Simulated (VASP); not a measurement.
# Sb (Im-3m) in VASP: further runs, part 2 of 2

VASP 6.6.1.

### 3 Relaxation of cell and atoms, r2SCAN

This run uses another cell than the first one, of 30.12 Å³/atom.

POSCAR

```
Sb
1.0
   -1.9600000000      1.9600000000      1.9600000000
    1.9600000000     -1.9600000000      1.9600000000
    1.9600000000      1.9600000000     -1.9600000000
Sb
1
Direct
    0.0000000000      0.0000000000      0.0000000000
```

INCAR.step1

```
ALGO     = Normal         # electronic algorithm
EDIFF    = 1E-5           # SCF threshold, eV
EDIFFG   = -0.005         # ionic threshold
ENCUT    = 550            # plane-wave cutoff, eV
GGA      = PE             # functional
GGA_COMPAT= False        
IBRION   = 2              # ionic algorithm
ISIF     = 3              # what is computed and relaxed
ISMEAR   = -1             # smearing method
LASPH    = True           # aspherical terms in the spheres
LCHARG   = False          # write CHGCAR
LREAL    = False          # projectors in reciprocal space
LWAVE    = True           # write WAVECAR
NELM     = 120            # most SCF steps
NELMIN   = 4            
NSW      = 100            # ionic steps
PREC     = Accurate       # precision mode
SIGMA    = 0.1            # smearing width, eV
```

INCAR.step2

```
ALGO     = Normal         # electronic algorithm
EDIFF    = 1E-7           # SCF threshold, eV
EDIFFG   = -0.03          # ionic threshold
ENCUT    = 550            # plane-wave cutoff, eV
GGA_COMPAT= False        
IBRION   = 2              # ionic algorithm
ISIF     = 3              # what is computed and relaxed
ISMEAR   = -1             # smearing method
ISTART   = 1            
LASPH    = True           # aspherical terms in the spheres
LCHARG   = False          # write CHGCAR
LMIXTAU  = True         
LREAL    = False          # projectors in reciprocal space
LWAVE    = False          # write WAVECAR
METAGGA  = R2SCAN         # meta-GGA
NELM     = 120            # most SCF steps
NELMIN   = 4            
NSW      = 60             # ionic steps
PREC     = Accurate       # precision mode
SIGMA    = 0.1            # smearing width, eV
```

KPOINTS

```
k-points
0
Gamma
  7 7 7
```

Potentials or basis: VASP PAW PBE potentials, release 64 (Sb).

Run with:

```sh
> cat potpaw_PBE.64/Sb/POTCAR > POTCAR
> cp INCAR.step1 INCAR
> mpirun -np 1 vasp_std > vasp.out
> cp INCAR.step2 INCAR
> mpirun -np 1 vasp_std > vasp.out
```

OUTCAR:

```text
EDIFF = 1E-7
   EDIFFG = -0.03
   ENCUT = 550
   IBRION = 2
   ISIF = 3
   ISMEAR = -1
   ISTART = 1
   LASPH = True
   LREAL = False
   METAGGA = R2SCAN
   NELM = 120
   NELMIN = 4
   NSW = 60
   PREC = Accurate

 ion  position               nearest neighbor table
   1  0.000  0.000  0.000-

  LATTYP: Found a body centered cubic cell.
 ALAT       =     3.9200000000

  Lattice vectors:

 A1 = (  -1.9600000000,   1.9600000000,   1.9600000000)
 A2 = (   1.9600000000,  -1.9600000000,   1.9600000000)
 A3 = (   1.9600000000,   1.9600000000,  -1.9600000000)

Analysis of symmetry for initial positions (statically):
=====================================================================
 Subroutine PRICEL returns:
 Original cell was already a primitive cell.

 Routine SETGRP: Setting up the symmetry group for a
 body centered cubic supercell.

 Subroutine GETGRP returns: Found 48 space group operations
 (whereof 48 operations were pure point group operations)
 out of a pool of 48 trial point group operations.

The static configuration has the point symmetry O_h .

Analysis of symmetry for dynamics (positions and initial velocities):
=====================================================================
 Subroutine PRICEL returns:
 Original cell was already a primitive cell.

 Routine SETGRP: Setting up the symmetry group for a
 body centered cubic supercell.

 Subroutine GETGRP returns: Found 48 space group operations
 (whereof 48 operations were pure point group operations)
 out of a pool of 48 trial point group operations.

The dynamic configuration has the point symmetry O_h .

 Subroutine INISYM returns: Found 48 space group operations
 (whereof 48 operations are pure point group operations),
 and found     1 'primitive' translations

----------------------------------------------------------------------------------------

                                     Primitive cell

  volume of cell :      30.1181

  direct lattice vectors                    reciprocal lattice vectors
    -1.960000000  1.960000000  1.960000000     0.000000000  0.255102041  0.255102041
     1.960000000 -1.960000000  1.960000000     0.255102041  0.000000000  0.255102041
     1.960000000  1.960000000 -1.960000000     0.255102041  0.255102041  0.000000000

  length of vectors
     3.394819583  3.394819583  3.394819583     0.360768766  0.360768766  0.360768766

  position of ions in fractional coordinates (direct lattice)
     0.000000000  0.000000000  0.000000000

  ion indices of the primitive-cell ions
   primitive index   ion index
                 1           1

----------------------------------------------------------------------------------------

 KPOINTS: k-points

Automatic generation of k-mesh.
 Grid dimensions read from file:
 generate k-points for:    7    7    7

 Generating k-lattice:

  Cartesian coordinates                     Fractional coordinates (reciprocal lattice)
     0.000000000  0.036443149  0.036443149     0.142857143  0.000000000  0.000000000
     0.036443149  0.000000000  0.036443149     0.000000000  0.142857143  0.000000000
     0.036443149  0.036443149  0.000000000     0.000000000  0.000000000  0.142857143

  Length of vectors
     0.051538395  0.051538395  0.051538395

  Shift w.r.t. Gamma in fractional coordinates (k-lattice)
     0.000000000  0.000000000  0.000000000

 Subroutine IBZKPT returns following result:
 ===========================================

 Found     20 irreducible k-points:

 Following reciprocal coordinates:
            Coordinates               Weight
  0.000000  0.000000  0.000000      1.000000
  0.142857  0.000000  0.000000     12.000000
  0.285714  0.000000  0.000000     12.000000
  0.428571  0.000000  0.000000     12.000000
  0.142857  0.142857  0.000000     24.000000
  0.285714  0.142857  0.000000     48.000000
[... 12 lines left out ...]
 -0.428571 -0.428571  0.285714      8.000000
 -0.428571  0.428571  0.428571      6.000000
   k-points           NKPTS =     20   k-points in BZ     NKDIM =     20   number of bands    NBANDS=      6
   number of dos      NEDOS =    301   number of ions     NIONS =      1
   total plane-waves  NPLWV =  21952
   dimension x,y,z NGX =    28 NGY =   28 NGZ =   28
   dimension x,y,z NGXF=    56 NGYF=   56 NGZF=   56
   ions per type =               1
   NGX,Y,Z   is equivalent  to a cutoff of  13.71, 13.71, 13.71 a.u.
   NGXF,Y,Z  is equivalent  to a cutoff of  27.42, 27.42, 27.42 a.u.
 SYSTEM =  unknown system
   PREC   = accura    normal or accurate (medium, high low for compatibility)
   ISTART =      1    job   : 0-new  1-cont  2-samecut
   ICHARG =      0    charge: 1-file 2-atom 10-const
   ISPIN  =      1    spin polarized calculation?
   LNONCOLLINEAR =      F non collinear calculations
   LSORBIT =      F    spin-orbit coupling
   LASPH  =      T    aspherical Exc in radial PAW
   ENCUT  =  550.0 eV  40.42 Ry    6.36 a.u.   6.49  6.49  6.49*2*pi/ulx,y,z
   NELM   =    120;   NELMIN=  4; NELMDL=  0     # of ELM steps
   EDIFF  = 0.1E-06   stopping-criterion for ELM
   LREAL  =      F    real-space projection
   EDIFFG = -.3E-01   stopping-criterion for IOM
   NSW    =     60    number of steps for IOM
   IBRION =      2    ionic relax: 0-MD 1-quasi-New 2-CG
   NFREE  =      1    steps in history (QN), initial steepest desc. (CG)
   ISIF   =      3    stress and relaxation
   ISYM   =      2    0-nonsym 1-usesym 2-fastsym
   POTIM  = 0.5000    time-step for ionic-motion
   TEBEG  =    0.0;   TEEND  =   0.0 temperature during run
   PSTRESS=    0.0 pullay stress
   NELECT =       5.0000    total number of electrons
   NUPDOWN=      -1.0000    fix difference up-down
   EMIN   =  10.00;   EMAX   =-10.00  energy-range for DOS
   EFERMI =   0.00;   METHOD = LEGACY
   ISMEAR =    -1;   SIGMA  =   0.10  broadening in eV -4-tet -1-fermi 0-gaus
   EFERMI_NEDOS =   21; number of points for ismear=-14 and -15
   IALGO  =     38    algorithm
   IMIX   =      4    mixing-type and parameters
     AMIX     =   0.40;   BMIX     =  1.00
     AMIX_MAG =   1.60;   BMIX_MAG =  1.00
  volume/ion in A,a.u.               =      30.12       203.25
  Fermi-wavevector in a.u.,A,eV,Ry     =   0.899751  1.700282 11.014610  0.809551
  Thomas-Fermi vector in A             =   2.022623
   LORBIT       =      0    0 simple, 1 ext, 2 COOP (PROOUT), +10 PAW based schemes
   METAGGA = R2SCAN    functional components
   LHFCALC =     F    Hartree Fock is set to
   AEXX    =    0.0000 exact exchange contribution
   IVDW    =     0    specifies the selected vdW correction
   LEPSILON=     F    determine dielectric tensor
   LRPA    =     F    only Hartree local field effects (RPA)
 conjugate gradient relaxation of ions
 non-spin polarized calculation
  energy-cutoff  :      550.00
  volume of cell :       30.12
 maximum number of plane-waves:       935
 NGX is ok and might be reduce to    28

--------------------------------------- Ionic step        1  -------------------------------------------

 number of electron       5.0000000 magnetization

 Free energy of the ion-electron system (eV)
  ---------------------------------------------------
  ext. energy  EPLUGINS =         0.00000000
  ---------------------------------------------------
  free energy    TOTEN  =       -25.23496109 eV

  energy without entropy =      -25.19606858  energy(sigma->0) =      -25.21551483

------------------------ aborting loop because EDIFF is reached ----------------------------------------

  FORCE on cell =-STRESS in cart. coord.  units (eV):
  Direction    XX          YY          ZZ          XY          YZ          ZX
  --------------------------------------------------------------------------------------
  -------------------------------------------------------------------------------------
  Total       -0.8559176     -0.8559176     -0.8559176      0.0000000     -0.0000000      0.0000000
  in kB      -45.5317485    -45.5317485    -45.5317485      0.0000000     -0.0000000      0.0000000
  external PRESSURE =     -45.5317485 kB  Pullay stress =       0.0000000 kB
[... 55 lines left out ...]
  energy  without entropy=      -25.2429364080  energy(sigma->0) =      -25.26099842

--------------------------------------- Ionic step        3  -------------------------------------------

 number of electron       5.0000000 magnetization

 Free energy of the ion-electron system (eV)
  ---------------------------------------------------
  ext. energy  EPLUGINS =         0.00000000
  ---------------------------------------------------
  free energy    TOTEN  =       -25.28118419 eV

  energy without entropy =      -25.24320708  energy(sigma->0) =      -25.26219564

 E-fermi :   8.4176     XC(G=0): -10.7399

 val. band max:        8.2325343315   @ k =  -0.2857   0.2857   0.2857
 cond. band min:       8.4593645429   @ k =   0.2857   0.1429   0.1429
 fundamental gap:      0.2268302113
 Fermi energy:         8.4176168826

 k-point     1 :       0.0000    0.0000    0.0000
  band No.  band energies     occupation
      1      -5.1060      2.00000
      2      14.0094      0.00000
      3      14.0094      0.00000
      4      14.0094      0.00000
      5      19.2219      0.00000
      6      19.2219      0.00000

 k-point     2 :       0.1429    0.0000    0.0000
  band No.  band energies     occupation
      1      -4.6580      2.00000
      2      11.2449      0.00000
      3      12.7897      0.00000
      4      13.6753      0.00000
      5      17.7188      0.00000
      6      17.7336      0.00000
[... 188 lines left out ...]
  FREE ENERGIE OF THE ION-ELECTRON SYSTEM (eV)
  ---------------------------------------------------
  free  energy   TOTEN  =       -25.2811841909 eV

  energy  without entropy=      -25.2432070845  energy(sigma->0) =      -25.26219564

 reached required accuracy - stopping structural energy minimisation
```

Wall time 68 s (1 thread of AMD EPYC 7R13 (Zen 3), shared host); peak memory 0.13 GiB.

Results:

```yaml
Free_energy: -25.2812 eV
Relaxed_volume: 27.12 Å³/atom
Relaxed_cell: a = 3.278 Å, b = 3.278 Å, c = 3.278 Å, α = 109.47°, β = 109.47°, γ = 109.47°
Space_group_after_relaxing_to_0.1_Å: Im-3m (No. 229)
Energy_gained_by_relaxing: 46.2 meV/atom
Ionic_steps: 3
Pressure_after_relaxing: 0.0 GPa
Band_gap_on_the_k_mesh: zero (an odd number of electrons rules out a gap without spin polarisation)
```

The path:
| step | energy change (eV) | largest force (eV/Å) | pressure (GPa) | volume (Å³) |
| --- | --- | --- | --- | --- |
| 1 | 0.0000 | 0.0000 | -4.55 | 30.12 |
| 2 | -0.0441 | 0.0000 | 1.21 | 26.54 |
| 3 | -0.0462 | 0.0000 | -0.03 | 27.12 |

Final structure:
```cif
data_structure
_symmetry_space_group_name_H-M 'P 1'
_symmetry_Int_Tables_number 1
_cell_length_a 3.2781
_cell_length_b 3.2781
_cell_length_c 3.2781
_cell_angle_alpha 109.471
_cell_angle_beta 109.471
_cell_angle_gamma 109.471
_cell_volume 27.12
loop_
_atom_site_label
_atom_site_type_symbol
_atom_site_fract_x
_atom_site_fract_y
_atom_site_fract_z
_atom_site_occupancy
Sb1 Sb 0.00000 0.00000 0.00000 1
```

Levels at points of the mesh, in eV from the Fermi level:
| k point | band 1 | band 2 | band 3 | band 4 | band 5 | band 6 |
| --- | --- | --- | --- | --- | --- | --- |
| (0.00, 0.00, 0.00) | -13.52 | 5.59 | 5.59 | 5.59 | 10.80 | 10.80 |

Caveat: the PAW data sets were made with another functional, which shifts forces and pressure a little; spin-orbit coupling is left out, which moves the levels of the heavy elements; an odd number of electrons without spin polarisation forces a metal; a magnetic or distorted state may lie lower.

The gap in the log of VASP goes by the Fermi energy; the results here count the filled bands.